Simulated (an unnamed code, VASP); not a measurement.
Two plane-wave programs on Ta2SiOF2

```
Ta Si O F
1.0
     2.44067   -4.06324    0.00000
     2.44067    4.06324    0.00000
     0.00000    0.00000    3.93175
Ta Si O F
2 1 1 2
Cartesian
  1.2203 -2.0316 1.9659
  1.2203 2.0316 1.9659
  2.4407 0.0000 1.9659
  0.0000 0.0000 0.0000
  2.4407 -1.3342 0.0000
  2.4407 1.3342 0.0000
```

Change from the starting cell: species swapped into the CeAlCu2Ni2 type (Cmmm, No. 65).

Alike in both runs: task relaxation of cell and atoms; functional PBE; k mesh 4 × 4 × 4; occupations gaussian, width 0.1 eV; no spin polarisation.

|  | VASP | unnamed code |
| --- | --- | --- |
| version | VASP 6.6.1 | unnamed code |
| potentials or method | VASP PAW PBE potentials, release 64 (Ta_pv, Si, O, F) | scalar-relativistic, plane waves, PAW |
| plane-wave cutoff (eV) | 600 | 420 |
| valence electrons in the cell | 46 | 50 |

```tsv
	VASP	unnamed code	unnamed code less VASP
gap on the k mesh at the Fermi level, each at its own relaxed structure (eV)	none	none	-
relaxed volume (Å³/atom)	15.01	14.99	-0.023
relaxed length of the cell vector where the two differ most in proportion (Å)	3.773	3.767	-0.0064
```

A gap of «none» marks a metal or a gap that the smearing closes. VASP's potentials hold 46 valence electrons a cell and the unnamed code's 50, so a difference there can come from the potentials and not from the codes.

The k mesh is coarse, so the values compare programs but aren't converged. Neither program's run includes spin-orbit coupling. Noted on VASP's run: the volume moved by over 15 %.

How long it took:

|  | VASP | unnamed code |
| --- | --- | --- |
| wall time | not given | 65 s |
| run on | 1 core | 1 thread |
| processor | Intel Xeon 6975P-C (Granite Rapids) | AMD EPYC (Zen 3) |
| launch command | `mpirun -np 1 vasp_std > vasp.out` | `dft run input.yaml --threads 1 --pin off --max-ram 2560MiB --backend cpu --events-out ev --progress --plain --runs-dir out` |

Each time is that of a single run on a shared host, so it is rough. The unnamed code's time covers its whole relaxation, of 10 steps. The unnamed code was a development build. These times show the scale of the cost.
